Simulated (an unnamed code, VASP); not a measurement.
## CuO in VASP and in the unnamed code

Contents of INCAR:

```
SYSTEM = CuO
ALGO     = Normal         ! electronic algorithm
EDIFF    = 1E-6           ! SCF threshold, eV
ENCUT    = 520            ! plane-wave cutoff, eV
GGA      = PE             ! functional
ISIF     = 2              ! what is computed and relaxed
ISMEAR   = 0              ! smearing method
ISPIN    = 2              ! spin polarisation
LASPH    = .True.         ! aspherical terms in the spheres
LCHARG   = .False.        ! write CHGCAR
LDAU     = .True.         ! DFT+U
LDAUJ    = 0 0          
LDAUL    = 2 -1           ! shell
LDAUPRINT= 1            
LDAUTYPE = 2            
LDAUU    = 4 0            ! U, eV
LMAXMIX  = 4              ! l up to which the mixer works
LORBIT   = 11             ! projections on sites
LREAL    = .False.        ! projectors in reciprocal space
LWAVE    = .False.        ! write WAVECAR
MAGMOM   = 1 1 0 0        ! initial moments
NBANDS   = 29             ! bands
NELM     = 150            ! most SCF steps
PREC     = Accurate       ! precision mode
SIGMA    = 0.1            ! smearing width, eV
```

KPOINTS

```
k-points
0
Gamma
  14 14 8
  0 0 0
```

The input POSCAR:

```
CuO
1.0
    1.9909680000     -2.1535500000      0.0000000000
    1.9909680000      2.1535500000      0.0000000000
    0.0000000000      0.0000000000      5.1559280000
Cu O
2 2
Direct
    0.0000000000      0.5000000000      0.0000000000
    0.5000000000      0.0000000000      0.5000000000
    0.5000000000      0.5000000000      0.2500000000
    0.5000000000      0.5000000000      0.7500000000
```

Input for the unnamed code:

```yaml
crystal:
  lattice:
    - [1.990968, -2.15355, 0.0]
    - [1.990968, 2.15355, 0.0]
    - [0.0, 0.0, 5.155928]
  atoms:
    - { symbol: Cu, position: [0.0, 0.5, 0.0], spin: 1.0 }
    - { symbol: Cu, position: [0.5, 0.0, 0.5], spin: 1.0 }
    - { symbol: O, position: [0.5, 0.5, 0.25] }
    - { symbol: O, position: [0.5, 0.5, 0.75] }
basis:
  ecutwfc: 420
kpoints:
  mp_grid: { grid: [14, 14, 8] }
hamiltonian:
  xc: pbe
  hubbard: { sites: [{ species: Cu, l: d, u_eff: 4.0 }] }
scf:
  occupations: { method: gaussian, width: 0.1 }
output:
  forces: true
  stress: true
  eigenvalues: true
  populations: true
magnetization:
  spin_polarized: true
```

Alike in both runs: task single point; functional PBE; k mesh 14 × 14 × 8; occupations gaussian, width 0.1 eV; collinear spin; Hubbard terms Cu d U = 4.0 eV.

|  | VASP | unnamed code |
| --- | --- | --- |
| version | VASP 6.6.1 | unnamed code |
| potentials or method | VASP PAW PBE potentials, release 64 (Cu, O) | scalar-relativistic, plane waves, PAW |
| plane-wave cutoff (eV) | 520 | 420 |
| valence electrons in the cell | 34 | 50 |

```tsv
	VASP	unnamed code	unnamed code less VASP
gap on the k mesh at the Fermi level (eV)	none	none	-
pressure (GPa)	0.9	3.8	+2.93
traceless stress, the component that is largest in VASP (GPa)	1.62	1.84	+0.223
net moment per atom (μB)	0.49	0.46	-0.026
size of the moment on the site where the two differ most (μB)	0.63	0.58	-0.053
```

Site moments also hang on the region over which each program counts them. The programs project onto different local orbitals, so the same U acts differently, and such runs can settle in different states. A gap of «none» marks a metal or a gap that the smearing closes. VASP's potentials hold 34 valence electrons a cell and the unnamed code's 50, so a difference there can come from the potentials and not from the codes. The unnamed code's warnings: filled band counts differ across k points.

How long it took:

- unnamed code: 130 s of wall time on 1 thread of an Arm Neoverse V1, started by `dft run input.yaml --threads 1 --pin off --max-ram 2560MiB --backend cpu --events-out ev --progress --plain --runs-dir out`.

Each run was timed once on a shared host, so it is rough. A time includes anything else that the run computed. The unnamed code was a development build. These times show the scale of the cost.
